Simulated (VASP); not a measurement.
# SiGe2 (Fm-3m) in VASP: vibrations by perturbation theory with PBE

Aim: the vibrations by perturbation theory of SiGe2 with PBE.

All numbers are computed with VASP 6.6.1; they aren't measurements. Logs are shortened: lines on timing, memory, paths and dates and some standing lists are left out, and cuts for length are marked.

### 1 The cell of the first run

It takes space group Fm-3m (No. 225, cubic). The conventional cell has a = 6.220 Å, b = 6.220 Å, c = 6.220 Å, α = 90.00°, β = 90.00°, γ = 90.00°. Within 3.6 Å of Si (site symmetry m-3m) lie 8 Ge at 2.69 Å. Ge (site symmetry -43m) has 4 Si at 2.69 Å and 6 Ge at 3.11 Å within 3.6 Å.

### 2 Vibrations by perturbation theory, PBE

INCAR

```
  PREC = Accurate
  ENCUT = 520
  EDIFF = 1E-8
  ISMEAR = -1
  SIGMA = 0.15
  LREAL = F
  LASPH = T
  NELM = 100
  ALGO = Normal
  ISIF = 2
  LWAVE = F
  LCHARG = F
  GGA = PE
  NBANDS = 23
  IBRION = 8
  NSW = 1
```

KPOINTS

```
Automatic mesh
0
Gamma
  12 12 12
```

POSCAR

```
SiGe2
1.0
    0.0000000000      3.1101384213      3.1101384213
    3.1101384213      0.0000000000      3.1101384213
    3.1101384213      3.1101384213      0.0000000000
Si Ge
1 2
Direct
    0.0000000000      0.0000000000      0.0000000000
    0.7500000000      0.7500000000      0.7500000000
    0.2500000000      0.2500000000      0.2500000000
```

Potentials or basis: VASP PAW PBE potentials, release 64 (Si, Ge_d).

Command:

```sh
> cat potpaw_PBE.64/Si/POTCAR potpaw_PBE.64/Ge_d/POTCAR > POTCAR
> mpirun -np 1 vasp_std > vasp.out
```

OUTCAR:

```text
PREC = Accurate
   ENCUT = 520
   EDIFF = 1E-8
   ISMEAR = -1
   LREAL = F
   LASPH = T
   NELM = 100
   ISIF = 2
   GGA = PE
   IBRION = 8
   NSW = 1

 ion  position               nearest neighbor table
   1  0.000  0.000  0.000-   2 2.69   2 2.69   2 2.69   3 2.69   3 2.69   3 2.69   3 2.69   2 2.69

   2  0.750  0.750  0.750-   1 2.69   1 2.69   1 2.69   1 2.69
   3  0.250  0.250  0.250-   1 2.69   1 2.69   1 2.69   1 2.69

  LATTYP: Found a face centered cubic cell.
 ALAT       =     6.2202768426

  Lattice vectors:

 A1 = (   0.0000000000,   3.1101384213,   3.1101384213)
 A2 = (   3.1101384213,   0.0000000000,   3.1101384213)
 A3 = (   3.1101384213,   3.1101384213,   0.0000000000)

Analysis of symmetry for initial positions (statically):
=====================================================================
 Subroutine PRICEL returns:
 Original cell was already a primitive cell.

 Routine SETGRP: Setting up the symmetry group for a
 face centered cubic supercell.

 Subroutine GETGRP returns: Found 48 space group operations
 (whereof 48 operations were pure point group operations)
 out of a pool of 48 trial point group operations.

The static configuration has the point symmetry O_h .

Analysis of symmetry for dynamics (positions and initial velocities):
=====================================================================
 Subroutine PRICEL returns:
 Original cell was already a primitive cell.

 Routine SETGRP: Setting up the symmetry group for a
 face centered cubic supercell.

 Subroutine GETGRP returns: Found 48 space group operations
 (whereof 48 operations were pure point group operations)
 out of a pool of 48 trial point group operations.

The dynamic configuration has the point symmetry O_h .

 Subroutine INISYM returns: Found 48 space group operations
 (whereof 48 operations are pure point group operations),
 and found     1 'primitive' translations

----------------------------------------------------------------------------------------

                                     Primitive cell

  volume of cell :      60.1685

  direct lattice vectors                    reciprocal lattice vectors
     0.000000000  3.110138421  3.110138421    -0.160764549  0.160764549  0.160764549
     3.110138421  0.000000000  3.110138421     0.160764549 -0.160764549  0.160764549
     3.110138421  3.110138421  0.000000000     0.160764549  0.160764549 -0.160764549

  length of vectors
     4.398399936  4.398399936  4.398399936     0.278452367  0.278452367  0.278452367

  position of ions in fractional coordinates (direct lattice)
     0.000000000  0.000000000  0.000000000
     0.750000000  0.750000000  0.750000000
     0.250000000  0.250000000  0.250000000

  ion indices of the primitive-cell ions
   primitive index   ion index
                 1           1
                 2           2
                 3           3

----------------------------------------------------------------------------------------

 KPOINTS: Automatic mesh

Automatic generation of k-mesh.
 Grid dimensions read from file:
 generate k-points for:   12   12   12

 Generating k-lattice:

  Cartesian coordinates                     Fractional coordinates (reciprocal lattice)
    -0.013397046  0.013397046  0.013397046     0.083333333  0.000000000  0.000000000
[... 84 lines left out ...]
   GGA     = PE    functional components
   LHFCALC =     F    Hartree Fock is set to
   AEXX    =    0.0000 exact exchange contribution
   IVDW    =     0    specifies the selected vdW correction
   LEPSILON=     F    determine dielectric tensor
   LRPA    =     F    only Hartree local field effects (RPA)
 non-spin polarized calculation
  energy-cutoff  :      520.00
  volume of cell :       60.17
 maximum number of plane-waves:      1639
 NGX is ok and might be reduce to    36

--------------------------------------- Ionic step        1  -------------------------------------------

 number of electron      31.9999987 magnetization

 Free energy of the ion-electron system (eV)
  ---------------------------------------------------
  ext. energy  EPLUGINS =         0.00000000
  ---------------------------------------------------
  free energy    TOTEN  =       -13.34141094 eV

  energy without entropy =      -13.23354105  energy(sigma->0) =      -13.28747600

 E-fermi :   6.2189     XC(G=0): -10.4044

 val. band max:        6.2109237318   @ k =   0.4167   0.0000   0.0000
 cond. band min:       6.2288533605   @ k =   0.5000   0.0000   0.0000
 fundamental gap:      0.0179296288
 Fermi energy:         6.2189258964

 k-point     1 :       0.0000    0.0000    0.0000
  band No.  band energies     occupation
      1     -18.5294      2.00000
      2     -18.5294      2.00000
      3     -18.5086      2.00000
      4     -18.5086      2.00000
      5     -18.5086      2.00000
      6     -18.4639      2.00000
[... 613 lines left out ...]
     22      13.5339      0.00000
     23      15.0078      0.00000

 [... further k-points ...]
[... 5 lines left out ...]
  --------------------------------------------------------------------------------------
  -------------------------------------------------------------------------------------
  Total       -0.0017479     -0.0017479     -0.0017479     -0.0000000     -0.0000000      0.0000000
  in kB       -0.0465434     -0.0465434     -0.0465434     -0.0000000     -0.0000000      0.0000000
  external PRESSURE =      -0.0465434 kB  Pullay stress =       0.0000000 kB

 VOLUME and BASIS-vectors are now :
 -----------------------------------------------------------------------------
  energy-cutoff  :      520.00
  volume of cell :       60.17
      direct lattice vectors                 reciprocal lattice vectors
     0.000000000  3.110138421  3.110138421    -0.160764549  0.160764549  0.160764549
     3.110138421  0.000000000  3.110138421     0.160764549 -0.160764549  0.160764549
     3.110138421  3.110138421  0.000000000     0.160764549  0.160764549 -0.160764549

 POSITION                                       TOTAL-FORCE (eV/Angst)
 -----------------------------------------------------------------------------------
      0.00000      0.00000      0.00000         0.000000      0.000000     -0.000000
      4.66521      4.66521      4.66521        -0.000000     -0.000000     -0.000000
      1.55507      1.55507      1.55507         0.000000      0.000000      0.000000
 -----------------------------------------------------------------------------------
    total drift:                                0.000000      0.000000      0.000000

  FREE ENERGIE OF THE ION-ELECTRON SYSTEM (eV)
  ---------------------------------------------------
  free  energy   TOTEN  =       -13.3414109423 eV

  energy  without entropy=      -13.2335410505  energy(sigma->0) =      -13.28747600

[... ionic steps 2 to 3 ...]

--------------------------------------- Ionic step        4  -------------------------------------------

------------------------ aborting loop because EDIFF is reached ----------------------------------------

[... ionic steps 5 to 6 ...]

--------------------------------------- Ionic step        7  -------------------------------------------

 Free energy of the ion-electron system (eV)
  ---------------------------------------------------
  ---------------------------------------------------
  free energy    TOTEN  =        -0.19581266 eV

  energy without entropy =       -0.19581266

------------------------ aborting loop because EDIFF is reached ----------------------------------------

 INTERNAL STRAIN TENSOR  FOR ION    2  DIRECTION 1   (eV/Angst):
 -----------------------------------------------------------------------------
     0.00760  0.00000  0.00000
     0.00000 -0.00412  3.62792
     0.00000  3.62792 -0.00412

 INTERNAL STRAIN TENSOR FOR ION    3 for displacements in x,y,z  (eV/Angst):
          X           Y           Z          XY          YZ          ZX
  --------------------------------------------------------------------------------
  x     0.00000    -0.00000    -0.00000     0.00000    -3.62792     0.00000
  y    -0.00000     0.00000    -0.00000     0.00000     0.00000    -3.62792
  z    -0.00000    -0.00000     0.00000    -3.62792     0.00000     0.00000

 SECOND DERIVATIVES (NOT SYMMETRIZED)
 ------------------------------------
               1X          1Y          1Z          2X          2Y          2Z          3X          3Y          3Z
  1X    -4.035901    0.000000    0.000000    2.017950    0.000000    0.000000    2.017950    0.000000    0.000000
  1Y     0.000000   -4.035901    0.000000    0.000000    2.017950    0.000000    0.000000    2.017950    0.000000
  1Z     0.000000    0.000000   -4.035901    0.000000    0.000000    2.017950    0.000000    0.000000    2.017950
  2X     1.983638    0.000000    0.000000   -3.154862    0.000000    0.000000    1.171225    0.000000    0.000000
  2Y     0.000000    1.983638    0.000000    0.000000   -3.154862    0.000000    0.000000    1.171225    0.000000
  2Z     0.000000    0.000000    1.983638    0.000000    0.000000   -3.154862    0.000000    0.000000    1.171225
  3X     1.983638    0.000000    0.000000    1.171225    0.000000    0.000000   -3.154862    0.000000    0.000000
  3Y     0.000000    1.983638    0.000000    0.000000    1.171225    0.000000    0.000000   -3.154862    0.000000
  3Z     0.000000    0.000000    1.983638    0.000000    0.000000    1.171225    0.000000    0.000000   -3.154862

 Eigenvectors and eigenvalues of the dynamical matrix
 ----------------------------------------------------

   1 f  =    6.465156 THz    40.621776 2PiTHz  215.654405 cm-1    26.737726 meV
             X         Y         Z           dx          dy          dz
      0.000000  0.000000  0.000000    -0.342660    0.850199   -0.000000
      4.665208  4.665208  4.665208     0.105647   -0.262130    0.000000
      1.555069  1.555069  1.555069     0.105647   -0.262130    0.000000
[... 43 lines left out ...]
   9 f/i=    0.020311 THz     0.127617 2PiTHz    0.677497 cm-1     0.083999 meV
             X         Y         Z           dx          dy          dz
      0.000000  0.000000  0.000000    -0.027038   -0.024749    0.397999
      4.665208  4.665208  4.665208    -0.043848   -0.040136    0.645440
      1.555069  1.555069  1.555069    -0.043848   -0.040136    0.645440

--------------------------------------------------------------------------------------------------------

 ELASTIC MODULI CONTR FROM IONIC RELAXATION (kBar)
 Direction    XX          YY          ZZ          XY          YZ          ZX
 --------------------------------------------------------------------------------
 XX          -0.0000     -0.0000     -0.0000     -0.0000      0.0000     -0.0000
 YY          -0.0000     -0.0000     -0.0000     -0.0000     -0.0000      0.0000
 ZZ          -0.0000     -0.0000     -0.0000     -0.0000     -0.0000     -0.0000
 XY          -0.0000     -0.0000      0.0000   -162.0289     -0.0000      0.0000
 YZ           0.0000     -0.0000     -0.0000     -0.0000   -162.0289      0.0000
 ZX          -0.0000      0.0000     -0.0000     -0.0000      0.0000   -162.0289
 --------------------------------------------------------------------------------
```

It took 13 min on 1 thread of Intel Xeon Platinum 8375C at 2.90GHz (Ice Lake), shared host; peak memory 0.82 GiB.

What came out:

```
Highest phonon frequency at Γ : 216 cm⁻¹
```

Phonon frequencies in cm⁻¹ (negative: imaginary):
```tsv
q point	frequencies
(0.000, 0.000, 0.000)	-1 -1 -1 127 127 127 216 216 216
```
